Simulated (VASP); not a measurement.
# GaSiSb in VASP: notebook, part 2 of 2

VASP 6.6.1. Earlier steps stand in the parts before.

## (3) Single point, PBE+D3(BJ), collinear spin

INCAR reads:

```
SYSTEM = GaSiSb
PREC = Accurate ; ENCUT = 400
EDIFF = 1E-6 ; ISMEAR = 0
SIGMA = 0.05 ; LREAL = .FALSE.
LASPH = .TRUE. ; NELM = 200
ALGO = Normal ; ISIF = 2
LWAVE = .FALSE. ; LCHARG = .FALSE.
ISPIN = 2 ; MAGMOM = 0 0 2
LORBIT = 11 ; LDIPOL = .TRUE.
IDIPOL = 3 ; DIPOL = 0.5 0.5 0.302
GGA = PE ; IVDW = 12
NBANDS = 22 ; GGA_COMPAT = .FALSE.
NELMDL = -8
```

KPOINTS reads:

```
Automatic mesh
0
G
  6 6 1
  0 0 0
```

POSCAR reads:

```
GaSiSb
1.0
    4.3491655207      0.0000000000      0.0000000000
   -2.1745827604      3.7664878262      0.0000000000
    0.0000000000      0.0000000000     16.2051453226
Ga Sb Si
1 1 1
Direct
    0.3333333333      0.6666666667      0.2903488509
    0.6666666667      0.3333333333      0.2468351823
    1.0000000000      0.8888888889      0.3677106272
```

Potentials or basis: VASP PAW PBE potentials, release 64 (Ga_d, Sb, Si).

Started as:

```bash
$ cat potpaw_PBE.64/Ga_d/POTCAR potpaw_PBE.64/Sb/POTCAR potpaw_PBE.64/Si/POTCAR > POTCAR
$ mpirun -np 1 vasp_std > vasp.out
```

OUTCAR:

```text
SYSTEM = GaSiSb
   PREC = Accurate
   ENCUT = 400
   EDIFF = 1E-6
   ISMEAR = 0
   LREAL = .FALSE.
   LASPH = .TRUE.
   NELM = 200
   ISIF = 2
   ISPIN = 2
   LORBIT = 11
   GGA = PE
   IVDW = 12
   NELMDL = -8
 IVDW          = 12

 ion  position               nearest neighbor table
   1  0.333  0.667  0.290-   3 2.45   2 2.61   2 2.61   2 2.61   3 2.85
   2  0.667  0.333  0.247-   1 2.61   1 2.61   1 2.61   3 2.88   3 3.22
   3  0.000  0.889  0.368-   1 2.45   1 2.85   2 2.88   2 3.22

  LATTYP: Found a hexagonal cell.
 ALAT       =     4.3491655207
[... 1227 lines left out ...]
  energy-cutoff  :      400.00
  volume of cell :      265.46
      direct lattice vectors                 reciprocal lattice vectors
     4.349165521  0.000000000  0.000000000     0.229929166  0.132749666  0.000000000
    -2.174582760  3.766487826  0.000000000     0.000000000  0.265499332  0.000000000
     0.000000000  0.000000000 16.205145323     0.000000000  0.000000000  0.061708796

 POSITION                                       TOTAL-FORCE (eV/Angst)
 -----------------------------------------------------------------------------------
     -0.00000      2.51099      4.70515         0.781714     -0.326727      1.049376
      2.17458      1.25550      4.00000        -0.826601      0.359596     -1.058885
     -1.93296      3.34799      5.95880         0.044887     -0.032870      0.009509
 -----------------------------------------------------------------------------------
    total drift:                               -0.000076      0.000014     -0.001241

  FREE ENERGIE OF THE ION-ELECTRON SYSTEM (eV)
  ---------------------------------------------------
  free  energy   TOTEN  =       -10.7820175394 eV

  energy  without entropy=      -10.7804298337  energy(sigma->0) =      -10.78122369

 vacuum level on the upper side and lower side of the slab         2.912         2.732

 total charge

# of ion       s       p       d       tot
------------------------------------------
    1        0.947   0.780   9.983  11.709
    2        1.198   1.218   0.040   2.455
    3        0.922   0.622   0.000   1.544
--------------------------------------------------
tot          3.066   2.620  10.022  15.708

 magnetization (x)

# of ion       s       p       d       tot
------------------------------------------
    1       -0.000   0.000   0.000  -0.000
    2        0.000  -0.000   0.000  -0.000
    3       -0.000   0.000   0.000   0.000
--------------------------------------------------
tot         -0.000   0.000   0.000   0.000
```

OSZICAR:

```text
N       E                     dE             d eps       ncg     rms          rms(c)
DAV:   1     0.973242046375E+02    0.97324E+02   -0.77007E+03  1856   0.657E+02
DAV:   2    -0.117768718490E+01   -0.98502E+02   -0.95985E+02  2150   0.164E+02
DAV:   3    -0.948205822593E+01   -0.83044E+01   -0.82553E+01  2234   0.532E+01
[... 19 lines left out ...]
DAV:  23    -0.101554878033E+02   -0.11815E-03   -0.20304E-05  2004   0.146E-02    0.280E-03
DAV:  24    -0.101555355368E+02   -0.47734E-04   -0.81300E-06  1896   0.108E-02    0.191E-03
DAV:  25    -0.101555592147E+02   -0.23678E-04   -0.53560E-06  1800   0.849E-03    0.119E-03
DAV:  26    -0.101555674574E+02   -0.82427E-05   -0.23169E-06  1844   0.711E-03    0.745E-04
DAV:  27    -0.101555687100E+02   -0.12525E-05   -0.12202E-06  1818   0.620E-03    0.369E-04
DAV:  28    -0.101555681782E+02    0.53183E-06   -0.49806E-07  1662   0.376E-03
   1 F= -.10782018E+02 E0= -.10781224E+02  d E =-.158771E-02  mag=     0.0001
```

stdout:

```text
POSCAR found type information on POSCAR GaSbSi
 POSCAR found :  3 types and       3 ions
 scaLAPACK will be used
 LDA part: xc-table for (Slater+PW92), standard interpolation
 POSCAR, INCAR and KPOINTS ok, starting setup
 FFT: planning ... GRIDC
 FFT: planning ... GRID_SOFT
 FFT: planning ... GRID
 WAVECAR not read
 entering main loop
```

It took 2.1 min on 1 thread of Intel Xeon 6975P-C (Granite Rapids), shared host; peak memory 0.4 GiB.

What came out:

```yaml
Free_energy: -10.7820 eV
Largest_force: 1.391 eV/Å
Band_gap_on_the_k_mesh: zero (filled and empty bands overlap)
Net_moment: 0.00 μB per cell
Valence_electrons_inside_the_program's_atomic_spheres: Ga 11.71; Sb 2.46; Si 1.54
Dispersion_energy_per_atom: -0.209 eV
```

Forces in eV/Å, atoms in the order of the input:
```
Ga   0.782 -0.327  1.049
Sb  -0.827  0.360 -1.059
Si   0.045 -0.033  0.010
```

Levels at points of the mesh, in eV from the Fermi level:
Spin up:
| k point | band 9 | band 10 | band 11 | band 12 | band 13 | band 14 |
| --- | --- | --- | --- | --- | --- | --- |
| (0.00, 0.00, 0.00) | -1.74 | -1.62 | -0.24 | 0.10 | 0.67 | 0.76 |
| (0.50, 0.00, 0.00) | -3.09 | -2.73 | -0.98 | 0.31 | 2.22 | 2.74 |
| (0.00, 0.50, 0.00) | -3.37 | -2.93 | -0.88 | 0.81 | 1.76 | 2.07 |
| (0.50, 0.50, 0.00) | -3.33 | -2.33 | -0.68 | -0.20 | 1.93 | 3.35 |
Spin down:
```
           k point  band 8  band 9  band 10  band 11  band 12  band 13  band 14  band 15
(0.00, 0.00, 0.00)   -1.95   -1.74    -1.62    -0.24     0.10     0.67     0.76     3.12
(0.50, 0.00, 0.00)   -5.12   -3.09    -2.73    -0.98     0.31     2.22     2.74     4.25
(0.00, 0.50, 0.00)   -4.62   -3.37    -2.93    -0.88     0.81     1.76     2.07     4.41
(0.50, 0.50, 0.00)   -5.82   -3.33    -2.33    -0.68    -0.20     1.93     3.35     4.33
```

Caveat: spin-orbit coupling is left out, which moves the levels of the heavy elements.
